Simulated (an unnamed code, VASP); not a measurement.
# Cu2O: VASP beside the unnamed code

File INCAR:

```
  PREC = Accurate
  ENCUT = 600
  EDIFF = 1E-6
  ISMEAR = 0
  SIGMA = 0.02
  LREAL = F
  LASPH = T
  NELM = 120
  ALGO = Normal
  ISIF = 2
  LWAVE = F
  LCHARG = T
  GGA = PE
  LELF = T
  LVHAR = T
  NBANDS = 37
  GGA_COMPAT = F
```

KPOINTS

```
regular mesh
0
Gamma
  8 8 8
```

File POSCAR:

```
Cu2O
1.0
    4.2552586340      0.0000000000      0.0000000000
    0.0000000000      4.2552586340      0.0000000000
    0.0000000000      0.0000000000      4.3710486547
Cu O
4 2
Direct
    0.2500000000      0.2500000000      0.2500000000
    0.2500000000      0.7500000000      0.7500000000
    0.7500000000      0.7500000000      0.2500000000
    0.7500000000      0.2500000000      0.7500000000
    0.0000000000      0.0000000000      0.0000000000
    0.5000000000      0.5000000000      0.5000000000
```

Input for the unnamed code:

```yaml
crystal:
  lattice:
    - [4.2552586344, 0.0, 0.0]
    - [0.0, 4.2552586344, 0.0]
    - [0.0, 0.0, 4.3710486547]
  atoms:
    - { symbol: Cu, position: [0.25, 0.25, 0.25] }
    - { symbol: Cu, position: [0.25, 0.75, 0.75] }
    - { symbol: Cu, position: [0.75, 0.75, 0.25] }
    - { symbol: Cu, position: [0.75, 0.25, 0.75] }
    - { symbol: O, position: [0.0, 0.0, 0.0] }
    - { symbol: O, position: [0.5, 0.5, 0.5] }
basis:
  ecutwfc: 420
kpoints:
  mp_grid: { grid: [8, 8, 8] }
  band_path: { path: [VBM, CBM], npoints: 2 }
hamiltonian:
  xc: pbe
scf:
  occupations: { method: gaussian, width: 0.02 }
output:
  forces: true
  stress: true
  eigenvalues: true
checkpoint:
  read: start.run
  write: ck
  compress: false
  write_wavefunctions: false
  write_every: 100000
```

Alike in both runs: task single point; functional PBE; k mesh 8 × 8 × 8; occupations gaussian, width 0.02 eV; no spin polarisation.

```csv
,VASP,unnamed code
version,VASP 6.6.1,unnamed code
potentials or method,"VASP PAW PBE potentials, release 64 (Cu, O)","scalar-relativistic, plane waves, PAW"
plane-wave cutoff (eV),600,420
valence electrons in the cell,56,88
```

The unnamed code gave:

| Property | Result |
| --- | --- |
| gap on the k mesh at the Fermi level (eV) | 0.46 |
| least direct gap on the mesh (eV) | 0.46 |
| pressure (GPa) | 0.3 |
| traceless stress, the component that is largest in VASP (GPa) | -0.34 |

Question: What did VASP give for the same quantities?

Answer: gap on the k mesh at the Fermi level (eV): 0.46; least direct gap on the mesh (eV): 0.46; pressure (GPa): 1.0; traceless stress, the component that is largest in VASP (GPa): -0.30.

VASP's potentials hold 56 valence electrons a cell and the unnamed code's 88, so a difference there can come from the potentials and not from the codes.

How long it took:

|  | VASP | unnamed code |
| --- | --- | --- |
| wall time | not given | 21 s |
| run on | 1 core | 1 thread |
| processor | virtual AMD Turin | Arm Neoverse V2 |
| launch command | `mpirun -np 1 vasp_std > vasp.out` | `dft run input.yaml --threads 1 --pin off --max-ram 2560MiB --backend cpu --events-out ev --progress --plain --runs-dir out` |

Each time is that of a single run on a shared host, so it is rough. A run may also have computed things that aren't shown. The unnamed code was a development build.
